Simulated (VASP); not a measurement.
Wanted: the native input for a VASP 6.6.1 run.

| Property | Result |
| --- | --- |
| Task | single point |
| Functional | PBE |
| Potentials or basis | VASP PAW PBE potentials, release 64 (In_d, H) |
| Cutoff | 500 eV |
| k mesh | 6 × 6 × 6 |
| Occupations | gaussian, width 0.1 eV |
| Spin | no spin polarisation |
| Dipole correction | no |
| Further INCAR settings | ALGO = Normal; EDIFF = 1e-06; NBANDS = 14 |

The structure of InH lies in POSCAR:

```
InH
1.0
    1.7447498450      1.0073317945      2.9722778755
   -1.7447498450      1.0073317945      2.9722778755
    0.0000000000     -2.0146635836      2.9722778773
In H
1 1
Direct
    0.0000000000      0.0000000000      0.0000000000
    0.5000000000      0.5000000000      0.5000000000
```

These files were run (other wordings do the same):

INCAR

```
SYSTEM = InH
ALGO     = Normal         ! electronic algorithm
EDIFF    = 1E-6           ! SCF threshold, eV
ENCUT    = 500            ! plane-wave cutoff, eV
GGA      = PE             ! functional
GGA_COMPAT= .FALSE.      
ISIF     = 2              ! what is computed and relaxed
ISMEAR   = 0              ! smearing method
LASPH    = .TRUE.         ! aspherical terms in the spheres
LCHARG   = .FALSE.        ! write CHGCAR
LREAL    = .FALSE.        ! projectors in reciprocal space
LWAVE    = .FALSE.        ! write WAVECAR
NBANDS   = 14             ! bands
NELM     = 120            ! most SCF steps
PREC     = Accurate       ! precision mode
SIGMA    = 0.1            ! smearing width, eV
```

KPOINTS

```
k-points
0
G
  6 6 6
  0 0 0
```

Potentials or basis: VASP PAW PBE potentials, release 64 (In_d, H).

Launch:

```sh
$ cat potpaw_PBE.64/In_d/POTCAR potpaw_PBE.64/H/POTCAR > POTCAR
$ mpirun -np 1 vasp_std > vasp.out
```

Results of the run:

```yaml
Pressure: 0.0 GPa
Band_gap_on_the_k_mesh: zero (bands 7 and 8 overlap by 4.79 eV)
```

Caveat: the k points lie up to 0.37 Å⁻¹ apart, too coarse for converged energies and pressures of a metal; spin-orbit coupling is left out, which moves the levels of the heavy elements.

Wall time 15 s on 1 thread of Intel(R) Xeon(R) Processor (Emerald Rapids) (shared host), peak memory 0.16 GiB.
